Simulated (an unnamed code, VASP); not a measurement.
## Cu in VASP and in the unnamed code

INCAR

```
SYSTEM = Cu
ALGO = Fast
EDIFF = 1E-6
ENCUT = 520
ISIF = 2
ISMEAR = 0
LASPH = .True.
LCHARG = .False.
LREAL = .False.
LWAVE = .False.
NBANDS = 12
NELM = 80
PREC = Accurate
SIGMA = 0.15
```

File KPOINTS:

```
k-points
0
Gamma
  22 22 22
  0 0 0
```

File POSCAR:

```
Cu
1.0
   -1.4452500000      1.4452500000      1.2908000000
    1.4452500000     -1.4452500000      1.2908000000
    1.4452500000      1.4452500000     -1.2908000000
Cu
1
Direct
    0.0000000000      0.0000000000      0.0000000000
```

Input for the unnamed code:

```yaml
crystal:
  lattice:
    - [-1.44525, 1.44525, 1.2908]
    - [1.44525, -1.44525, 1.2908]
    - [1.44525, 1.44525, -1.2908]
  atoms:
    - { symbol: Cu, position: [0.0, 0.0, 0.0] }
basis:
  ecutwfc: 520.0
kpoints:
  mp_grid: { grid: [22, 22, 22] }
hamiltonian:
  xc: lda
  pseudopotentials: { kind: paw, paw: { folder: soft_1 } }
scf:
  occupations: { method: gaussian, width: 0.15 }
output:
  forces: true
  stress: true
  eigenvalues: true
```

Alike in both runs: task single point; functional LDA; k mesh 22 × 22 × 22; occupations gaussian, width 0.15 eV; no spin polarisation.

|  | VASP | unnamed code |
| --- | --- | --- |
| version | VASP 6.6.1 | unnamed code |
| potentials or method | VASP PAW LDA potentials, release 64 (Cu), cutoff 520 eV | scalar-relativistic, plane waves, PAW |
| valence electrons in the cell | 11 | 19 |

|  | VASP | unnamed code | unnamed code less VASP |
| --- | --- | --- | --- |
| gap on the k mesh at the Fermi level (eV) | none | none | - |
| pressure (GPa) | 4.3 | 2.8 | -1.50 |
| traceless stress, the component that is largest in VASP (GPa) | 1.10 | 1.03 | -0.072 |

LDA's correlation is that of Perdew and Zunger in VASP and of Perdew and Wang (1992) in the unnamed code. A gap of «none» marks a metal or a gap that the smearing closes. VASP's potentials hold 11 valence electrons a cell and the unnamed code's 19, so a difference there can come from the potentials and not from the codes.

Time and hardware:

- unnamed code: 3.4 s of wall time on 1 thread of an AMD EPYC 9R45 (Zen 5), started by `dft run input.yaml --threads 1 --pin off --max-ram 2048MiB --backend cpu --events-out ev --progress --plain --runs-dir out`.

Each time is that of a single run on a host shared with other jobs, which can slow it. A run may also have computed things that aren't shown. The unnamed code was a development build.
